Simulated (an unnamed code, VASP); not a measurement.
# Au in VASP and in the unnamed code

```xyz
2
Lattice="2.8093 0.0000 0.0000 -1.4047 2.4329 0.0000 0.0000 0.0000 5.2001" Properties=species:S:1:pos:R:3 pbc="T T T"
Au    0.0000    1.6220    3.9001
Au    1.4047    0.8110    1.3000
```

Alike in both runs: task single point; functional LDA; k mesh 21 × 21 × 12; occupations gaussian, width 0.15 eV; no spin polarisation.

|  | VASP | unnamed code |
| --- | --- | --- |
| version | VASP 6.6.1 | unnamed code |
| potentials or method | VASP PAW LDA potentials, release 64 (Au) | scalar-relativistic, plane waves, PAW |
| plane-wave cutoff (eV) | 520 | 420 |
| valence electrons in the cell | 22 | 38 |

```csv
,VASP,unnamed code,unnamed code less VASP
gap on the k mesh at the Fermi level (eV),none,none,-
pressure (GPa),-7.9,-8.4,-0.46
"traceless stress, the component that is largest in VASP (GPa)",-4.61,-4.24,+0.372
```

LDA's correlation is that of Perdew and Zunger in VASP and of Perdew and Wang (1992) in the unnamed code. A gap of «none» marks a metal or a gap that the smearing closes. VASP's potentials hold 22 valence electrons a cell and the unnamed code's 38, so a difference there can come from the potentials and not from the codes.

Neither program's run includes spin-orbit coupling.
